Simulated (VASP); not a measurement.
**Ir: elastic constants with PBE**

The system is Ir.

```xyz
2
Lattice="2.7323 0.0000 0.0000 -1.3662 2.3663 0.0000 0.0000 0.0000 4.4278" Properties=species:S:1:pos:R:3 pbc="T T T"
Ir    1.3662    0.7888    3.3209
Ir    0.0000    1.5775    1.1070
```

This isn't the form of Ir at room conditions, which is fcc.

```yaml
Program: VASP 6.6.1
Task: elastic constants
Functional: PBE
Potentials_or_basis: VASP PAW PBE potentials, release 64 (Ir)
Cutoff: 600 eV
k_mesh: 18 × 18 × 10
Occupations: fermi-dirac, width 0.15 eV
Spin: no spin polarisation
Dipole_correction: no
Ions_in_elastic_constants: relaxed
Further_INCAR_settings: ALGO = Normal; EDIFF = 1e-08; IBRION = 6; POTIM = 0.015; NSW = 1; ISIF = 3
```

- Voigt bulk modulus: 381 GPa
- Highest phonon frequency at Γ: 203 cm⁻¹

Phonon frequencies in cm⁻¹ (negative: imaginary):
```csv
q point,frequencies
"(0.000, 0.000, 0.000)",0 0 0 119 119 203
```

Elastic tensor in Voigt notation (GPa, in the Cartesian axes of the cell as first typed):
```
643 228 261   0   0   0
228 643 261   0   0   0
261 261 639   0   0   0
  0   0   0  98   0   0
  0   0   0   0  98   0
  0   0   0   0   0 208
```

Clamped-ion elastic tensor (GPa):
```
647 225 261   0   0   0
225 647 261   0   0   0
261 261 639   0   0   0
  0   0   0  98   0   0
  0   0   0   0  98   0
  0   0   0   0   0 211
```

It took 76 min on 1 thread of Oxide Virtual Turin-like Processor (shared host), peak memory 0.77 GiB.

Pressure term: the cell is under a pressure of 7.7 GPa, the mean of the first three numbers on OUTCAR's first "in kB" line. By the convention of its IBRION = 6 tables, VASP leaves the pressure out of the nine constants of the upper-left block (C11, C12, …, C33). The slopes of stress against strain, which give the moduli and decide stability, include it. So 7.7 GPa was added to those nine, and the others, such as C44, are unchanged. That makes C11 643 GPa in place of 636, and the Voigt bulk modulus 381 GPa in place of 373.

Caveat: the cell is under stress, which shifts elastic constants.
